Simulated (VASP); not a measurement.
# SnSe (Fm-3m) in VASP: a series of runs

The runs below take SnSe through single point, relaxation of cell and atoms, with LDA.

Program: VASP 6.6.1. These are calculated values, not measurements. Logs are shortened: lines on timing, memory, paths and dates and some standing lists are left out, and cuts for length are marked.

### 1 The cell of the first run

It takes space group Fm-3m (No. 225, cubic). The conventional cell has a = 5.885 Å, b = 5.885 Å, c = 5.885 Å, α = 90.00°, β = 90.00°, γ = 90.00°. Sn (site symmetry m-3m) has 6 Se at 2.94 Å within 3.9 Å. Se (site symmetry m-3m) has 6 Sn at 2.94 Å within 3.9 Å.

### 2 Single point, LDA

Input file INCAR:

```
SYSTEM = SnSe
  PREC = Accurate
  ENCUT = 500
  EDIFF = 1E-6
  ISMEAR = -1
  SIGMA = 0.01
  LREAL = .FALSE.
  LASPH = .TRUE.
  NELM = 120
  ALGO = Normal
  ISIF = 2
  LWAVE = .FALSE.
  LCHARG = .FALSE.
  NBANDS = 50
  GGA_COMPAT = .FALSE.
```

Input file KPOINTS:

```
regular mesh
0
G
  3 3 3
  0 0 0
```

Input file POSCAR:

```
SnSe
1.0
    5.8845903085      0.0000000000      0.0000000000
    0.0000000000      5.8845903085      0.0000000000
    0.0000000000      0.0000000000      5.8845903085
Sn Se
4 4
Direct
    0.0000000000      0.0000000000      0.0000000000
    0.0000000000      0.5000000000      0.5000000000
    0.5000000000      0.0000000000      0.5000000000
    0.5000000000      0.5000000000      0.0000000000
    0.5000000000      0.5000000000      0.5000000000
    0.0000000000      0.0000000000      0.5000000000
    0.0000000000      0.5000000000      0.0000000000
    0.5000000000      0.0000000000      0.0000000000
```

Potentials or basis: VASP PAW LDA potentials, release 64 (Sn_d, Se).

The run is started by

```console
$ cat potpaw_LDA.64/Sn_d/POTCAR potpaw_LDA.64/Se/POTCAR > POTCAR
$ mpirun -np 1 vasp_std > vasp.out
```

OUTCAR:

```text
SYSTEM = SnSe
   PREC = Accurate
   ENCUT = 500
   EDIFF = 1E-6
   ISMEAR = -1
   LREAL = .FALSE.
   LASPH = .TRUE.
   NELM = 120
   ISIF = 2

 ion  position               nearest neighbor table
   1  0.000  0.000  0.000-   6 2.94   7 2.94   8 2.94   6 2.94   7 2.94   8 2.94
   2  0.000  0.500  0.500-   5 2.94   6 2.94   7 2.94   7 2.94   6 2.94   5 2.94
   3  0.500  0.000  0.500-   5 2.94   6 2.94   8 2.94   8 2.94   5 2.94   6 2.94
   4  0.500  0.500  0.000-   5 2.94   7 2.94   8 2.94   5 2.94   8 2.94   7 2.94
   5  0.500  0.500  0.500-   2 2.94   3 2.94   4 2.94   4 2.94   3 2.94   2 2.94
   6  0.000  0.000  0.500-   1 2.94   2 2.94   3 2.94   1 2.94   2 2.94   3 2.94
   7  0.000  0.500  0.000-   1 2.94   2 2.94   4 2.94   2 2.94   1 2.94   4 2.94
   8  0.500  0.000  0.000-   1 2.94   3 2.94   4 2.94   3 2.94   4 2.94   1 2.94

  LATTYP: Found a simple cubic cell.
 ALAT       =     5.8845903085

  Lattice vectors:

 A1 = (   5.8845903085,   0.0000000000,   0.0000000000)
 A2 = (   0.0000000000,   5.8845903085,   0.0000000000)
 A3 = (   0.0000000000,   0.0000000000,   5.8845903085)

Analysis of symmetry for initial positions (statically):
=====================================================================
 Subroutine PRICEL returns following result:

  LATTYP: Found a face centered cubic cell.
 ALAT       =     5.8845903085

  Lattice vectors:

 A1 = (   2.9422951543,  -2.9422951543,   0.0000000000)
 A2 = (   2.9422951543,   0.0000000000,   2.9422951543)
 A3 = (   0.0000000000,  -2.9422951543,   2.9422951542)

   4 primitive cells build up your supercell.

 Routine SETGRP: Setting up the symmetry group for a
 simple cubic supercell.

 Subroutine GETGRP returns: Found 48 space group operations
 (whereof 48 operations were pure point group operations)
 out of a pool of 48 trial point group operations.

The static configuration has the point symmetry O_h .

Analysis of symmetry for dynamics (positions and initial velocities):
=====================================================================
 Subroutine PRICEL returns following result:

  LATTYP: Found a face centered cubic cell.
 ALAT       =     5.8845903085

  Lattice vectors:

 A1 = (   2.9422951543,  -2.9422951543,   0.0000000000)
 A2 = (   2.9422951543,   0.0000000000,   2.9422951543)
 A3 = (   0.0000000000,  -2.9422951543,   2.9422951542)

   4 primitive cells build up your supercell.

[... 89 lines left out ...]
   NSW    =      0    number of steps for IOM
   IBRION =     -1    ionic relax: 0-MD 1-quasi-New 2-CG
   NFREE  =      0    steps in history (QN), initial steepest desc. (CG)
   ISIF   =      2    stress and relaxation
   ISYM   =      2    0-nonsym 1-usesym 2-fastsym
   POTIM  = 0.5000    time-step for ionic-motion
   TEBEG  =    0.0;   TEEND  =   0.0 temperature during run
   PSTRESS=    0.0 pullay stress
   NELECT =      80.0000    total number of electrons
   NUPDOWN=      -1.0000    fix difference up-down
   EMIN   =  10.00;   EMAX   =-10.00  energy-range for DOS
   EFERMI =   0.00;   METHOD = LEGACY
   ISMEAR =    -1;   SIGMA  =   0.01  broadening in eV -4-tet -1-fermi 0-gaus
   EFERMI_NEDOS =   21; number of points for ismear=-14 and -15
   IALGO  =     38    algorithm
   IMIX   =      4    mixing-type and parameters
     AMIX     =   0.40;   BMIX     =  1.00
     AMIX_MAG =   1.60;   BMIX_MAG =  1.00
  volume/ion in A,a.u.               =      25.47       171.89
  Fermi-wavevector in a.u.,A,eV,Ry     =   1.198732  2.265274 19.550991  1.436957
  Thomas-Fermi vector in A             =   2.334613
   LORBIT       =      0    0 simple, 1 ext, 2 COOP (PROOUT), +10 PAW based schemes
   GGA     = CA    functional components
   LHFCALC =     F    Hartree Fock is set to
   AEXX    =    0.0000 exact exchange contribution
   IVDW    =     0    specifies the selected vdW correction
   LEPSILON=     F    determine dielectric tensor
   LRPA    =     F    only Hartree local field effects (RPA)
 non-spin polarized calculation
  energy-cutoff  :      500.00
  volume of cell :      203.77
 maximum number of plane-waves:      5185
 NGX is ok and might be reduce to    48

 number of electron      79.9999969 magnetization

 Free energy of the ion-electron system (eV)
  ---------------------------------------------------
  ext. energy  EPLUGINS =         0.00000000
  ---------------------------------------------------
  free energy    TOTEN  =       -38.58699455 eV

  energy without entropy =      -38.58699455  energy(sigma->0) =      -38.58699455

 E-fermi :   6.1692     XC(G=0): -10.1892

 val. band max:        5.8935496337   @ k =   0.3333   0.3333   0.0000
 cond. band min:       7.4638897170   @ k =   0.3333   0.3333   0.0000
 fundamental gap:      1.5703400832
 Fermi energy:         6.1692058578

 k-point     1 :       0.0000    0.0000    0.0000
  band No.  band energies     occupation
      1     -15.3268      2.00000
      2     -15.3268      2.00000
      3     -15.3268      2.00000
      4     -15.2883      2.00000
      5     -15.2883      2.00000
      6     -15.2883      2.00000
[... 201 lines left out ...]
     49       8.5323      0.00000
     50       9.7464      0.00000

------------------------ aborting loop because EDIFF is reached ----------------------------------------

  FORCE on cell =-STRESS in cart. coord.  units (eV):
  Direction    XX          YY          ZZ          XY          YZ          ZX
  --------------------------------------------------------------------------------------
  -------------------------------------------------------------------------------------
  Total        0.1433232      0.1433232      0.1433232     -0.0000000     -0.0000000      0.0000000
  in kB        1.1268818      1.1268818      1.1268818     -0.0000000     -0.0000000      0.0000000
  external PRESSURE =       1.1268818 kB  Pullay stress =       0.0000000 kB

 VOLUME and BASIS-vectors are now :
 -----------------------------------------------------------------------------
  energy-cutoff  :      500.00
  volume of cell :      203.77
      direct lattice vectors                 reciprocal lattice vectors
     5.884590308  0.000000000  0.000000000     0.169935365  0.000000000  0.000000000
     0.000000000  5.884590308  0.000000000     0.000000000  0.169935365  0.000000000
     0.000000000  0.000000000  5.884590308     0.000000000  0.000000000  0.169935365

 POSITION                                       TOTAL-FORCE (eV/Angst)
 -----------------------------------------------------------------------------------
      0.00000      0.00000      0.00000        -0.000000      0.000000     -0.000000
      0.00000      2.94230      2.94230         0.000000     -0.000000      0.000000
      2.94230      0.00000      2.94230        -0.000000     -0.000000      0.000000
      2.94230      2.94230      0.00000        -0.000000      0.000000      0.000000
      2.94230      2.94230      2.94230         0.000000      0.000000     -0.000000
      0.00000      0.00000      2.94230         0.000000     -0.000000     -0.000000
      0.00000      2.94230      0.00000         0.000000      0.000000     -0.000000
      2.94230      0.00000      0.00000         0.000000      0.000000     -0.000000
 -----------------------------------------------------------------------------------
    total drift:                                0.000000      0.000000     -0.000000

  FREE ENERGIE OF THE ION-ELECTRON SYSTEM (eV)
  ---------------------------------------------------
  free  energy   TOTEN  =       -38.5869945476 eV

  energy  without entropy=      -38.5869945476  energy(sigma->0) =      -38.58699455
```

OSZICAR:

```text
N       E                     dE             d eps       ncg     rms          rms(c)
DAV:   1     0.882366729357E+03    0.88237E+03   -0.35527E+04   416   0.202E+03
DAV:   2     0.120733143331E+03   -0.76163E+03   -0.73895E+03   400   0.589E+02
DAV:   3    -0.269902705044E+02   -0.14772E+03   -0.14138E+03   484   0.205E+02
DAV:   4    -0.387867303647E+02   -0.11796E+02   -0.11408E+02   480   0.553E+01
DAV:   5    -0.391898539568E+02   -0.40312E+00   -0.40094E+00   560   0.103E+01    0.767E+00
DAV:   6    -0.386156974867E+02    0.57416E+00   -0.11187E+00   514   0.519E+00    0.480E+00
DAV:   7    -0.385951234360E+02    0.20574E-01   -0.39761E-01   548   0.204E+00    0.163E+00
DAV:   8    -0.385881427441E+02    0.69807E-02   -0.58964E-02   510   0.136E+00    0.282E-01
DAV:   9    -0.385870194496E+02    0.11233E-02   -0.82713E-03   506   0.535E-01    0.760E-02
DAV:  10    -0.385869862619E+02    0.33188E-04   -0.66490E-04   580   0.140E-01    0.272E-02
DAV:  11    -0.385869947941E+02   -0.85321E-05   -0.58112E-05   452   0.277E-02    0.757E-03
DAV:  12    -0.385869945476E+02    0.24641E-06   -0.64336E-06   430   0.114E-02
   1 F= -.38586995E+02 E0= -.38586995E+02  d E =-.271079E-12
```

It took 42 s on 1 thread of Intel Xeon (Emerald Rapids), shared host; peak memory 0.26 GiB.

Results:

- Free energy: -38.5870 eV
- Pressure: 0.1 GPa

Levels at points of the mesh, in eV from the Fermi level:
```
           k point  band 36  band 37  band 38  band 39  band 40  band 41  band 42  band 43  band 44  band 45
(0.00, 0.00, 0.00)    -3.91    -3.91    -2.32    -2.32    -2.32     2.80     2.80     2.80     4.52     4.52
```

Caveat: this odd mesh misses L, so gap, dielectric constants and Born charges aren't listed; spin-orbit coupling is left out, which moves the levels of the heavy elements.

### 3 Relaxation of cell and atoms, LDA

This run uses another cell than the first one, of 27.27 Å³/atom.

Input file INCAR:

```
SYSTEM = SnSe
PREC = Accurate ; ENCUT = 500
EDIFF = 1E-7 ; ISMEAR = -1
SIGMA = 0.01 ; LREAL = .FALSE.
LASPH = .TRUE. ; NELM = 120
ALGO = Normal ; ISIF = 3
LWAVE = .FALSE. ; LCHARG = .FALSE.
IBRION = 2 ; NSW = 80
EDIFFG = -0.03 ; GGA_COMPAT = .FALSE.
NELMIN = 4
```

Input file KPOINTS:

```
Automatic mesh
0
G
  3 3 3
  0 0 0
```

Changes to POSCAR since step 2:

```diff
@@ -2,5 +2,5 @@
 1.0
-    5.8845903085      0.0000000000      0.0000000000
-    0.0000000000      5.8845903085      0.0000000000
-    0.0000000000      0.0000000000      5.8845903085
+    6.0200000000      0.0000000000      0.0000000000
+    0.0000000000      6.0200000000      0.0000000000
+    0.0000000000      0.0000000000      6.0200000000
 Sn Se
```

Potentials or basis: VASP PAW LDA potentials, release 64 (Sn_d, Se).

The run is started by

```console
$ cat potpaw_LDA.64/Sn_d/POTCAR potpaw_LDA.64/Se/POTCAR > POTCAR
$ mpirun -np 1 vasp_std > vasp.out
```

Run time: 84 s. Hardware: 1 thread of Intel Xeon (Emerald Rapids), shared host; peak memory 0.27 GiB.

Results (log left out):

```yaml
Free_energy: -38.5902 eV
Relaxed_volume: 25.52 Å³/atom
Relaxed_cell: a = 5.888 Å, b = 5.888 Å, c = 5.888 Å, α = 90.00°, β = 90.00°, γ = 90.00°
Space_group_after_relaxing_to_0.1_Å: Fm-3m (No. 225)
Energy_gained_by_relaxing: 21.2 meV/atom
Ionic_steps: 3
Pressure_after_relaxing: 0.0 GPa
```

The path:
```tsv
step	energy change (eV)	largest force (eV/Å)	pressure (GPa)	volume (Å³)
1	0.0000	0.0000	-3.64	218.17
2	-0.1445	0.0000	1.64	199.19
3	-0.1693	0.0000	0.00	204.12
```

Final structure:
```
Sn Se
1.0
     5.88795    0.00000    0.00000
     0.00000    5.88795    0.00000
     0.00000    0.00000    5.88795
Sn Se
4 4
Direct
  0.00000 0.00000 0.00000
  0.00000 0.50000 0.50000
  0.50000 0.00000 0.50000
  0.50000 0.50000 0.00000
  0.50000 0.50000 0.50000
  0.00000 0.00000 0.50000
  0.00000 0.50000 0.00000
  0.50000 0.00000 0.00000
```

Levels at points of the mesh, in eV from the Fermi level:
```
           k point  band 37  band 38  band 39  band 40  band 41  band 42  band 43  band 44
(0.00, 0.00, 0.00)    -3.88    -2.30    -2.30    -2.30     2.83     2.83     2.83     4.54
```

Caveat: this odd mesh misses L, so gap, dielectric constants and Born charges aren't listed; spin-orbit coupling is left out, which moves the levels of the heavy elements.
